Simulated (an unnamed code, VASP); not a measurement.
## Hf in VASP and in the unnamed code

```xyz
12
Lattice="5.4073 3.1219 0.0000 -5.4073 3.1219 0.0000 0.0000 0.0000 24.1656" Properties=species:S:1:pos:R:3 pbc="T T T"
Hf    0.0000    0.0000   12.5632
Hf   -2.6217    1.5029   12.6745
Hf    2.6124    1.5190   12.6745
Hf    0.0093    3.2219   12.6745
Hf   -3.5899    3.0840   15.2632
Hf   -0.8759    1.5929   15.2632
Hf   -0.9415    4.6889   15.2632
Hf    1.8024    3.1219   15.2364
Hf    0.0000    0.0000   17.6829
Hf   -2.6888    1.5344   17.6862
Hf    2.6732    1.5614   17.6862
Hf    0.0156    3.1481   17.6862
```

Alike in both runs: task single point; functional PBE; k mesh 6 × 6 × 1; occupations methfessel-paxton of order 1, width 0.1 eV; no spin polarisation.

|  | VASP | unnamed code |
| --- | --- | --- |
| version | VASP 6.6.1 | unnamed code |
| potentials or method | VASP PAW PBE potentials, release 64 (Hf_pv) | scalar-relativistic, plane waves, PAW |
| plane-wave cutoff (eV) | 400 | 420 |
| valence electrons in the cell | 120 | 312 |

```tsv
	VASP	unnamed code	unnamed code less VASP
gap on the k mesh at the Fermi level (eV)	none	none	-
rms of the force components (eV/Å)	0.242	0.243	+0.0014
```

Atom by atom the forces differ by 0.019 eV/Å (rms over components). A gap of «none» marks a metal or a gap that the smearing closes. VASP's potentials hold 120 valence electrons a cell and the unnamed code's 312, so a difference there can come from the potentials and not from the codes.

Spin-orbit coupling is off throughout.

Time and hardware:

|  | VASP | unnamed code |
| --- | --- | --- |
| wall time | not given | 2.7 s |
| run on | 1 core | 4 threads |
| processor | virtual AMD Turin | AMD EPYC 7R13 (Zen 3) |
| GPUs | none | 1 NVIDIA H100 GPU |
| launch command | `mpirun -np 1 vasp_std > vasp.out` | not recorded |

Each time is that of a single run on a shared host, so it is rough. A run may also have computed things that aren't shown. The unnamed code was a development build. These times show the scale of the cost.
